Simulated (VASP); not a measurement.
**CdO: electric field gradients with PBEsol**

The system is CdO.

```
Cd O
1.0
     0.00000    2.33239    2.33239
     2.33239    0.00000    2.33239
     2.33239    2.33239    0.00000
Cd O
1 1
Direct
  0.00000 0.00000 0.00000
  0.50000 0.50000 0.50000
```

* Program: VASP 6.6.1
* Task: electric field gradients
* Functional: PBEsol
* Potentials or basis: VASP PAW PBE potentials, release 64 (Cd, O)
* Cutoff: 520 eV
* k mesh: 11 × 11 × 11
* Occupations: fermi-dirac, width 0.02 eV
* Spin: no spin polarisation
* Dipole correction: no
* Further INCAR settings: ALGO = Normal; EDIFF = 1e-08; NBANDS = 16

| Property | Result |
| --- | --- |
| Pressure | 4.2 GPa |
| Band gap on the k mesh | zero (bands 9 and 10 overlap by 0.46 eV) |
| Largest electric field gradient by atom | under 0.05 V/Å² on every atom |

Levels at points of the mesh, in eV from the Fermi level:
```csv
k point,band 5,band 6,band 7,band 8,band 9,band 10,band 11,band 12,band 13,band 14
"(0.00, 0.00, 0.00)",-6.43,-6.43,-1.49,-1.49,-1.49,-0.53,14.75,16.99,16.99,16.99
```

It took 18 s on 1 thread of AMD EPYC 9R45 96-Core Processor (Zen 5), with other jobs on the host, peak memory 0.14 GiB.

Caveat: the cell stands under pressure; semilocal functionals underestimate gaps, and a narrow one can read as zero; the PAW data sets were made with another functional, which shifts forces and pressure a little.
